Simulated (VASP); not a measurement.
# CmB12: relaxation of the atoms with PBE

Crystal: CmB12.

```
Cm B
1.0
     0.00000    3.85479    3.85479
     3.85479    0.00000    3.85479
     3.85479    3.85479    0.00000
Cm B
1 12
Direct
  0.00000 0.00000 0.00000
  0.83674 0.50000 0.50000
  0.16326 0.50000 0.50000
  0.50000 0.16326 0.83674
  0.50000 0.83674 0.16326
  0.50000 0.50000 0.83674
  0.16326 0.83674 0.50000
  0.83674 0.16326 0.50000
  0.50000 0.50000 0.16326
  0.50000 0.83674 0.50000
  0.16326 0.50000 0.83674
  0.50000 0.16326 0.50000
  0.83674 0.50000 0.16326
```

```
Program                : VASP 6.6.1
Task                   : relaxation of the atoms
Functional             : PBE
Potentials or basis    : VASP PAW PBE potentials, release 64 (Cm, B)
Cutoff                 : 450 eV
k mesh                 : 4 × 4 × 4
Occupations            : gaussian, width 0.05 eV
Spin                   : collinear spin
Starting moments       : [7.07, 0.0, 0.0, 0.0, 0.0, 0.0, 0.0, 0.0, 0.0, 0.0, 0.0, 0.0, 0.0] μB
Dipole correction      : no
Further INCAR settings : ALGO = Normal; EDIFF = 1e-07; IBRION = 2; EDIFFG = -0.04; NSW = 60
```

```json
{
  "Energy gained by relaxing": "0.1 meV/atom",
  "Ionic steps": "2",
  "Pressure after relaxing": "-15.0 GPa",
  "Largest force after relaxing": "0.032 eV/Å",
  "Net moment": "6.37 μB per cell",
  "Site moments": "Cm +6.40; B -0.01 μB",
  "Valence electrons inside the program's atomic spheres": "Cm 16.24; B 1.90"
}
```

Forces in eV/Å, atoms in the order of the input:
```
Cm   0.000  0.000  0.000
B    0.000 -0.023 -0.023
B    0.000  0.023  0.023
B    0.000 -0.023  0.023
B    0.000  0.023 -0.023
B   -0.023 -0.023  0.000
B   -0.023  0.023  0.000
B    0.023 -0.023  0.000
B    0.023  0.023  0.000
B   -0.023  0.000 -0.023
B   -0.023  0.000  0.023
B    0.023  0.000  0.023
B    0.023  0.000 -0.023
```

The path:
| step | energy change (eV) | largest force (eV/Å) | pressure (GPa) |
| --- | --- | --- | --- |
| 1 | 0.0000 | 0.0698 | -14.94 |
| 2 | -0.0008 | 0.0322 | -15.01 |

Final structure:
```xyz
13
Lattice="0.0000 3.8548 3.8548 3.8548 0.0000 3.8548 3.8548 3.8548 0.0000" Properties=species:S:1:pos:R:3 pbc="T T T"
Cm    3.8548    0.0000    3.8548
B     3.8548    5.1552    5.1552
B     3.8548    2.5543    2.5543
B     3.8548    5.1552    2.5543
B     3.8548    2.5543    5.1552
B     5.1552    5.1552    3.8548
B     5.1552    2.5543    3.8548
B     2.5543    5.1552    3.8548
B     2.5543    2.5543    3.8548
B     5.1552    3.8548    5.1552
B     5.1552    3.8548    2.5543
B     2.5543    3.8548    2.5543
B     2.5543    3.8548    5.1552
```

Levels at points of the mesh, in eV from the Fermi level:
Spin up:
```csv
k point,band 28,band 29,band 30,band 31,band 32,band 33
"(0.00, 0.00, 0.00)",-1.13,-0.59,-0.59,3.20,3.20,3.20
"(0.50, 0.00, 0.00)",-1.94,-0.54,-0.54,2.25,2.25,2.97
"(0.50, 0.50, 0.00)",-1.43,-1.43,-0.75,-0.75,-0.48,3.97
```
Spin down:
```
           k point  band 21  band 22  band 23  band 24  band 25  band 26
(0.00, 0.00, 0.00)    -1.08    -0.59    -0.59     0.82     0.82     0.82
(0.50, 0.00, 0.00)    -1.97    -1.08    -1.08     0.77     0.77     0.80
(0.50, 0.50, 0.00)    -1.53    -1.53    -1.21    -1.21    -1.19     1.43
```

Wall time 5.1 min on 1 thread of Intel Xeon 8259CL, on a shared host, peak memory 0.32 GiB.

Caveat: the magnetic or orbital state may not be the lowest; spin-orbit coupling is left out, which moves the levels of the heavy elements.
